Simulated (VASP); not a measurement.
KCaCl3: single point with LDA

The system is KCaCl3.

```xyz
5
Lattice="4.9620 0.0000 0.0000 0.0000 4.9620 0.0000 0.0000 0.0000 4.9620" Properties=species:S:1:pos:R:3 pbc="T T T"
K     0.0000    0.0000    0.0000
Ca    2.4810    2.4810    2.4810
Cl    0.0000    2.4810    2.4810
Cl    2.4810    0.0000    2.4810
Cl    2.4810    2.4810    0.0000
```

This cell differs from its parent crystal: strain -0.080 along x and y, -0.080 along z.

```json
{"Program": "VASP 6.6.1", "Task": "single point", "Functional": "LDA", "Potentials or basis": "VASP PAW LDA potentials, release 64 (K_sv, Ca_sv, Cl)", "Cutoff": "520 eV", "k mesh": "4 × 4 × 4", "Occupations": "gaussian, width 0.05 eV", "Spin": "no spin polarisation", "Dipole correction": "no", "Further INCAR settings": "ALGO = Normal; EDIFF = 1e-07; NBANDS = 28"}
```

The pressure is 6.4 GPa. The band gap on the k mesh is 4.88 eV (least direct gap 5.10 eV).

Levels at points of the mesh, in eV from the valence-band top:
```tsv
k point	band 18	band 19	band 20	band 21	band 22	band 23
(0.00, 0.00, 0.00)	-0.22	-0.22	-0.22	4.88	5.24	5.24
(0.50, 0.00, 0.00)	-1.08	-0.41	-0.41	5.52	7.03	7.09
(0.50, 0.50, 0.00)	-1.26	-1.12	-0.02	7.20	7.20	7.83
(0.50, 0.50, 0.50)	0.00	0.00	0.00	6.16	7.42	7.42
```

Wall time 34 s on 1 thread of Intel Xeon 8481C (shared host), peak memory 0.21 GiB.

Caveat: the cell differs from its parent crystal (strain -0.080 along x and y, -0.080 along z); the cell stands under pressure. A k mesh can miss the band edges.
